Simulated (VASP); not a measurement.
A run of VASP 6.6.1:

The input POSCAR:

```
Mg15HO16
1.0
   -4.2543812303      4.2543812303      4.2543812303
    4.2543812303     -4.2543812303      4.2543812303
    4.2543812303      4.2543812303     -4.2543812303
Mg O H
15 16 1
Direct
    0.0010597617     -0.0045209864     -0.0057457816
    0.0045001266      0.2547854146      0.7613036599
    0.0011274037      0.5071927300      0.5058667057
    0.0045244995      0.7435860326      0.2501262643
    0.2491582621     -0.0005337319      0.7501389745
    0.2568905185      0.2514305746      0.5058961143
    0.2522822697      0.7450160182      0.0075807358
    0.4947271889     -0.0124847884      0.4926055173
    0.4932952908      0.2548134938      0.2501337831
    0.4947945995      0.5025985729      0.0076056597
    0.4932563796      0.7435473348      0.7388259238
    0.7496214970     -0.0001548718      0.2500826131
    0.7453070253      0.2513672752     -0.0057126731
    0.7491819066      0.4994663443      0.7501117034
    0.7372363092      0.7450519983      0.4925863945
    0.0003670122      0.0029096275      0.4978607901
    0.0094410696      0.2597342042      0.2501667891
   -0.0126176858      0.4980095362     -0.0102434876
   -0.0007600824      0.7495014658      0.7501195590
    0.2489114743     -0.0006579144      0.2501044048
    0.2477742539      0.2376792917     -0.0101983279
    0.2488652321      0.4992010993      0.7499518495
    0.2477674230      0.7584600959      0.5105270251
    0.5048074374      0.0029263954      0.0023505626
    0.4992085684      0.2494904513      0.7501414865
    0.5081354567      0.4980589833      0.5104911330
    0.5115395698      0.7618400203      0.2501227149
    0.7490459867     -0.0006889385      0.7502091662
    0.7525855278      0.2506350930      0.4978543446
    0.7490850942      0.4992676012      0.2501301974
    0.7525959583      0.7550976196      0.0022979392
    0.1255080257      0.3755815861      0.2498771979
```

The input INCAR.step1:

```
  PREC = Accurate
  ENCUT = 580
  ISMEAR = -1
  SIGMA = 0.01
  LREAL = Auto
  LASPH = True
  NELM = 120
  NELECT = 126.0
  NBANDS = 86
  GGA = PE
  ALGO = Normal
  EDIFF = 1E-5
  LWAVE = True
  LCHARG = False
  GGA_COMPAT = False
```

The input INCAR.step2:

```
  PREC = Accurate
  ENCUT = 580
  EDIFF = 1E-6
  ISMEAR = -1
  SIGMA = 0.01
  LREAL = Auto
  LASPH = True
  NELM = 120
  ALGO = Normal
  ISIF = 2
  LWAVE = False
  LCHARG = False
  METAGGA = R2SCAN
  LMIXTAU = True
  NELECT = 126.0
  NBANDS = 86
  ISTART = 1
  GGA_COMPAT = False
```

File KPOINTS:

```
Automatic mesh
0
Gamma
  1 1 1
  0.25 0.25 0.25
```

Potentials or basis: VASP PAW PBE potentials, release 64 (Mg, O, H).

Command:

```bash
$ cat potpaw_PBE.64/Mg/POTCAR potpaw_PBE.64/O/POTCAR potpaw_PBE.64/H/POTCAR > POTCAR
$ cp INCAR.step1 INCAR
$ mpirun -np 1 vasp_std > vasp.out
$ cp INCAR.step2 INCAR
$ mpirun -np 1 vasp_std > vasp.out
```

Hardware: 1 thread of Intel Xeon 8481C, with other jobs on the host.

Question: How long does it take, and how much memory?

Answer: It took 8.5 min on 1 thread of Intel Xeon 8481C (shared host), peak memory 0.55 GiB. Counts: k points 1.
